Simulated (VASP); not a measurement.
# Al: relaxation of cell and atoms with PBEsol

The system is Al.

```
CELL_PARAMETERS angstrom
0.00000 2.01946 2.01946
2.01946 0.00000 2.01946
2.01946 2.01946 0.00000
ATOMIC_POSITIONS crystal
Al 0.00000 0.00000 0.00000
```

* Program: VASP 6.6.1
* Task: relaxation of cell and atoms
* Functional: PBEsol
* Potentials or basis: VASP PAW PBE potentials, release 64 (Al)
* Cutoff: 500 eV
* k mesh: 18 × 18 × 18
* Occupations: gaussian, width 0.1 eV
* Spin: no spin polarisation
* Dipole correction: no
* Further INCAR settings: ALGO = Normal; EDIFF = 1e-07; IBRION = 2; EDIFFG = -0.002; NSW = 100; ISIF = 3

* Relaxed volume: 16.19 Å³/atom
* Relaxed cell: a = 2.840 Å, b = 2.840 Å, c = 2.840 Å, α = 60.00°, β = 60.00°, γ = 60.00°
* Space group after relaxing (to 0.1 Å): Fm-3m (No. 225)
* Energy gained by relaxing: 1.2 meV/atom
* Ionic steps: 3
* Pressure after relaxing: 0.0 GPa
* Band gap on the k mesh: zero (an odd number of electrons rules out a gap without spin polarisation)

The path:
| step | energy change (eV) | largest force (eV/Å) | pressure (GPa) | volume (Å³) |
| --- | --- | --- | --- | --- |
| 1 | 0.0000 | 0.0000 | -1.32 | 16.47 |
| 2 | -0.0011 | 0.0000 | 0.22 | 16.15 |
| 3 | -0.0012 | 0.0000 | 0.00 | 16.19 |

Final structure:
```
CELL_PARAMETERS angstrom
0.00000 2.00801 2.00801
2.00801 0.00000 2.00801
2.00801 2.00801 0.00000
ATOMIC_POSITIONS crystal
Al 0.00000 0.00000 0.00000
```

Levels at points of the mesh, in eV from the Fermi level:
```
           k point  band 1  band 2  band 3  band 4  band 5
(0.00, 0.00, 0.00)  -11.25   12.71   12.71   12.71   14.34
(0.50, 0.00, 0.00)   -4.66   -4.39   11.53   11.53   11.61
(0.50, 0.50, 0.00)   -2.95   -1.60    5.27    5.68    5.68
```

It took 27 s on 1 thread of Intel(R) Xeon(R) Processor (Emerald Rapids) (shared host), peak memory 0.14 GiB.

Caveat: the PAW data sets were made with another functional, which shifts forces and pressure a little.
